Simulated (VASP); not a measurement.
# Er (Im-3m) in VASP: notebook

Er is run at these levels: PBE, pbesol exchange, pbe correlation; tasks: single point.

All numbers are computed with VASP 6.6.1; they aren't measurements. Logs are shortened: lines on timing, memory, paths and dates and some standing lists are left out, and cuts for length are marked.

## 1. The cell of the first run

Symmetry: Im-3m, No. 229, cubic system. Conventional cell: a = 3.956 Å, b = 3.956 Å, c = 3.956 Å, α = 90.00°, β = 90.00°, γ = 90.00°. Er (site symmetry m-3m) has 14 Er at 3.43 to 3.96 Å within 4.5 Å.

This isn't the form of Er at room conditions, which is hcp.

## 2. Single point, PBE

Contents of INCAR:

```
SYSTEM = Er
ALGO = All
EDIFF = 1E-6
ENCUT = 690
GGA = PE
GGA_COMPAT = .FALSE.
ISEARCH = 1
ISIF = 2
ISMEAR = -1
KPAR = 4
LASPH = .TRUE.
LCHARG = .TRUE.
LMAXMIX = 6
LREAL = .FALSE.
LVHAR = .TRUE.
LWAVE = .FALSE.
NBANDS = 17
NELM = 300
PREC = Accurate
SIGMA = 0.05
```

Contents of KPOINTS:

```
k-points
0
G
  9 9 9
  0 0 0
```

Contents of POSCAR:

```
Er
1.0
   -1.9779384575      1.9779384575      1.9779384575
    1.9779384575     -1.9779384575      1.9779384575
    1.9779384575      1.9779384575     -1.9779384575
Er
1
Direct
    0.0000000000      0.0000000000      0.0000000000
```

Potentials or basis: VASP PAW PBE potentials, release 64 (Er).

On the command line:

```sh
$ cat potpaw_PBE.64/Er/POTCAR > POTCAR
$ mpirun -np 4 vasp_std > vasp.out
```

OUTCAR:

```text
SYSTEM = Er
   EDIFF = 1E-6
   ENCUT = 690
   GGA = PE
   ISIF = 2
   ISMEAR = -1
   LASPH = .TRUE.
   LREAL = .FALSE.
   NELM = 300
   PREC = Accurate

 ion  position               nearest neighbor table
   1  0.000  0.000  0.000-

  LATTYP: Found a body centered cubic cell.
 ALAT       =     3.9558769150

  Lattice vectors:

 A1 = (  -1.9779384575,   1.9779384575,   1.9779384575)
 A2 = (   1.9779384575,  -1.9779384575,   1.9779384575)
 A3 = (   1.9779384575,   1.9779384575,  -1.9779384575)

Analysis of symmetry for initial positions (statically):
=====================================================================
 Subroutine PRICEL returns:
 Original cell was already a primitive cell.

 Routine SETGRP: Setting up the symmetry group for a
 body centered cubic supercell.

 Subroutine GETGRP returns: Found 48 space group operations
 (whereof 48 operations were pure point group operations)
 out of a pool of 48 trial point group operations.

The static configuration has the point symmetry O_h .

Analysis of symmetry for dynamics (positions and initial velocities):
=====================================================================
 Subroutine PRICEL returns:
 Original cell was already a primitive cell.

 Routine SETGRP: Setting up the symmetry group for a
 body centered cubic supercell.

 Subroutine GETGRP returns: Found 48 space group operations
 (whereof 48 operations were pure point group operations)
 out of a pool of 48 trial point group operations.

The dynamic configuration has the point symmetry O_h .

 Subroutine INISYM returns: Found 48 space group operations
 (whereof 48 operations are pure point group operations),
 and found     1 'primitive' translations

----------------------------------------------------------------------------------------

                                     Primitive cell

  volume of cell :      30.9527

  direct lattice vectors                    reciprocal lattice vectors
    -1.977938458  1.977938458  1.977938458     0.000000000  0.252788452  0.252788452
     1.977938458 -1.977938458  1.977938458     0.252788452  0.000000000  0.252788452
     1.977938458  1.977938458 -1.977938458     0.252788452  0.252788452  0.000000000

  length of vectors
     3.425889903  3.425889903  3.425889903     0.357496857  0.357496857  0.357496857

  position of ions in fractional coordinates (direct lattice)
     0.000000000  0.000000000  0.000000000

  ion indices of the primitive-cell ions
   primitive index   ion index
                 1           1

----------------------------------------------------------------------------------------

 KPOINTS: k-points

Automatic generation of k-mesh.
 Grid dimensions read from file:
 generate k-points for:    9    9    9

 Generating k-lattice:

  Cartesian coordinates                     Fractional coordinates (reciprocal lattice)
     0.000000000  0.028087606  0.028087606     0.111111111  0.000000000  0.000000000
     0.028087606  0.000000000  0.028087606     0.000000000  0.111111111  0.000000000
     0.028087606  0.028087606  0.000000000     0.000000000  0.000000000  0.111111111

  Length of vectors
     0.039721873  0.039721873  0.039721873

  Shift w.r.t. Gamma in fractional coordinates (k-lattice)
     0.000000000  0.000000000  0.000000000

 Subroutine IBZKPT returns following result:
 ===========================================

 Found     35 irreducible k-points:

 Following reciprocal coordinates:
            Coordinates               Weight
  0.000000  0.000000  0.000000      1.000000
  0.111111  0.000000  0.000000     12.000000
  0.222222  0.000000  0.000000     12.000000
  0.333333  0.000000  0.000000     12.000000
  0.444444  0.000000  0.000000     12.000000
  0.111111  0.111111  0.000000     24.000000
[... 16 lines left out ...]
 -0.333333  0.444444  0.111111     48.000000
 -0.444444 -0.444444  0.111111     24.000000
 [... further k-points ...]
   k-points           NKPTS =     35   k-points in BZ     NKDIM =     35   number of bands    NBANDS=     17
   number of dos      NEDOS =    301   number of ions     NIONS =      1
   total plane-waves  NPLWV =  27000
   dimension x,y,z NGX =    30 NGY =   30 NGZ =   30
   dimension x,y,z NGXF=    60 NGYF=   60 NGZF=   60
   ions per type =               1
   NGX,Y,Z   is equivalent  to a cutoff of  14.56, 14.56, 14.56 a.u.
   NGXF,Y,Z  is equivalent  to a cutoff of  29.12, 29.12, 29.12 a.u.
 SYSTEM =  Er
   PREC   = accura    normal or accurate (medium, high low for compatibility)
   ISTART =      0    job   : 0-new  1-cont  2-samecut
   ICHARG =      2    charge: 1-file 2-atom 10-const
   ISPIN  =      1    spin polarized calculation?
   LNONCOLLINEAR =      F non collinear calculations
   LSORBIT =      F    spin-orbit coupling
   LASPH  =      T    aspherical Exc in radial PAW
   ENCUT  =  690.0 eV  50.71 Ry    7.12 a.u.   7.34  7.34  7.34*2*pi/ulx,y,z
   NELM   =    300;   NELMIN=  2; NELMDL= -5     # of ELM steps
   EDIFF  = 0.1E-05   stopping-criterion for ELM
   LREAL  =      F    real-space projection
   EDIFFG = 0.1E-04   stopping-criterion for IOM
   NSW    =      0    number of steps for IOM
   IBRION =     -1    ionic relax: 0-MD 1-quasi-New 2-CG
   NFREE  =      0    steps in history (QN), initial steepest desc. (CG)
   ISIF   =      2    stress and relaxation
   ISYM   =      2    0-nonsym 1-usesym 2-fastsym
   POTIM  = 0.5000    time-step for ionic-motion
   TEBEG  =    0.0;   TEEND  =   0.0 temperature during run
   PSTRESS=    0.0 pullay stress
   NELECT =      22.0000    total number of electrons
   NUPDOWN=      -1.0000    fix difference up-down
   EMIN   =  10.00;   EMAX   =-10.00  energy-range for DOS
   EFERMI =   0.00;   METHOD = LEGACY
   ISMEAR =    -1;   SIGMA  =   0.05  broadening in eV -4-tet -1-fermi 0-gaus
   EFERMI_NEDOS =   21; number of points for ismear=-14 and -15
   IALGO  =     58    algorithm
   IMIX   =      4    mixing-type and parameters
     AMIX     =   0.40;   BMIX     =  1.00
     AMIX_MAG =   1.60;   BMIX_MAG =  1.00
  volume/ion in A,a.u.               =      30.95       208.88
  Fermi-wavevector in a.u.,A,eV,Ry     =   1.460998  2.760886 29.041842  2.134515
  Thomas-Fermi vector in A             =   2.577381
   LORBIT       =      0    0 simple, 1 ext, 2 COOP (PROOUT), +10 PAW based schemes
   GGA     = PE    functional components
   LHFCALC =     F    Hartree Fock is set to
   AEXX    =    0.0000 exact exchange contribution
   IVDW    =     0    specifies the selected vdW correction
   LEPSILON=     F    determine dielectric tensor
   LRPA    =     F    only Hartree local field effects (RPA)
 non-spin polarized calculation
  energy-cutoff  :      690.00
  volume of cell :       30.95
 maximum number of plane-waves:      1292
 NGX is ok and might be reduce to    30

 number of electron      21.9999995 magnetization

 Free energy of the ion-electron system (eV)
  ---------------------------------------------------
  ext. energy  EPLUGINS =         0.00000000
  ---------------------------------------------------
  free energy    TOTEN  =        -3.95292925 eV

  energy without entropy =       -3.73628753  energy(sigma->0) =       -3.84460839

 E-fermi :   2.2584     XC(G=0): -10.1027

 val. band max:        2.2546052664   @ k =   0.3333   0.2222  -0.0000
 cond. band min:       2.2583398421   @ k =   0.1111   0.0000   0.0000
 fundamental gap:      0.0037345757
 Fermi energy:         2.2584454017

 k-point     1 :       0.0000    0.0000    0.0000
  band No.  band energies     occupation
      1     -45.8655      2.00000
      2     -19.9072      2.00000
      3     -19.9072      2.00000
      4     -19.9072      2.00000
      5      -2.7358      2.00000
      6       2.0240      1.98174
[... 9 lines left out ...]
     16       7.5295      0.00000
     17       7.5295      0.00000

 k-point     2 :       0.1111    0.0000    0.0000
  band No.  band energies     occupation
      1     -45.8593      2.00000
      2     -19.9934      2.00000
      3     -19.9334      2.00000
      4     -19.9078      2.00000
      5      -2.3715      2.00000
      6       2.0221      1.98241
[... 9 lines left out ...]
     16       7.1624      0.00000
     17       7.5359      0.00000

 k-point     3 :       0.2222    0.0000    0.0000
  band No.  band energies     occupation
      1     -45.8437      2.00000
      2     -20.2041      2.00000
      3     -19.9991      2.00000
      4     -19.9092      2.00000
      5      -1.3943      2.00000
      6       2.0215      1.98264
[... 9 lines left out ...]
     16       7.1029      0.00000
     17       7.6378      0.00000

 k-point     4 :       0.3333    0.0000    0.0000
  band No.  band energies     occupation
      1     -45.8259      2.00000
      2     -20.4321      2.00000
      3     -20.0726      2.00000
      4     -19.9109      2.00000
      5      -0.1966      2.00000
      6       2.0331      1.97814
[... 9 lines left out ...]
     16       7.9447      0.00000
     17       8.5084      0.00000
[... 343 lines left out ...]
      1     -45.8095      2.00000
      2     -20.5517      2.00000
      3     -20.1504      2.00000
      4     -19.9703      2.00000
      5       0.8447      2.00000
      6       2.0112      1.98586
[... 9 lines left out ...]
     16       8.5587      0.00000
     17      12.8291      0.00000

 k-point    23 :      -0.3333    0.4444    0.1111
  band No.  band energies     occupation
      1     -45.8085      2.00000
      2     -20.4720      2.00000
      3     -20.1955      2.00000
      4     -20.0167      2.00000
      5       1.0340      2.00000
      6       1.9700      1.99377
[... 9 lines left out ...]
     16       8.0681      0.00000
     17       9.6587      0.00000

 k-point    24 :      -0.4444   -0.4444    0.1111
  band No.  band energies     occupation
      1     -45.8030      2.00000
      2     -20.5227      2.00000
      3     -20.2309      2.00000
      4     -20.0163      2.00000
      5       1.4053      2.00000
      6       2.0100      1.98620
[... 9 lines left out ...]
     16       8.6020      0.00000
     17      11.1833      0.00000

 [... further k-points ...]

------------------------ aborting loop because EDIFF is reached ----------------------------------------

  FORCE on cell =-STRESS in cart. coord.  units (eV):
  Direction    XX          YY          ZZ          XY          YZ          ZX
  --------------------------------------------------------------------------------------
  -------------------------------------------------------------------------------------
  Total        0.3345306      0.3345306      0.3345306     -0.0000000      0.0000000      0.0000000
  in kB       17.3160216     17.3160216     17.3160216     -0.0000000      0.0000000      0.0000000
  external PRESSURE =      17.3160216 kB  Pullay stress =       0.0000000 kB

 VOLUME and BASIS-vectors are now :
 -----------------------------------------------------------------------------
  energy-cutoff  :      690.00
  volume of cell :       30.95
      direct lattice vectors                 reciprocal lattice vectors
    -1.977938458  1.977938458  1.977938458     0.000000000  0.252788452  0.252788452
     1.977938458 -1.977938458  1.977938458     0.252788452  0.000000000  0.252788452
     1.977938458  1.977938458 -1.977938458     0.252788452  0.252788452  0.000000000

 POSITION                                       TOTAL-FORCE (eV/Angst)
 -----------------------------------------------------------------------------------
      0.00000      0.00000      0.00000         0.000000      0.000000     -0.000000
 -----------------------------------------------------------------------------------
    total drift:                               -0.000000      0.000000      0.000000

  FREE ENERGIE OF THE ION-ELECTRON SYSTEM (eV)
  ---------------------------------------------------
  free  energy   TOTEN  =        -3.9529292496 eV

  energy  without entropy=       -3.7362861578  energy(sigma->0) =       -3.84460770
```

Wall time 32 s (4 MPI ranks of Intel Xeon Platinum 8488C (Sapphire Rapids), shared host); peak memory 0.2 GiB.

What came out:

```
Free energy            : -3.9529 eV
Pressure               : 1.7 GPa
Band gap on the k mesh : zero (bands 11 and 12 overlap by 0.06 eV)
```

Caveat: spin-orbit coupling is left out, which moves the levels of the heavy elements; semilocal functionals describe open f shells poorly, which spoils levels, moments and volumes.

(Part 1 of 2 ends here.)
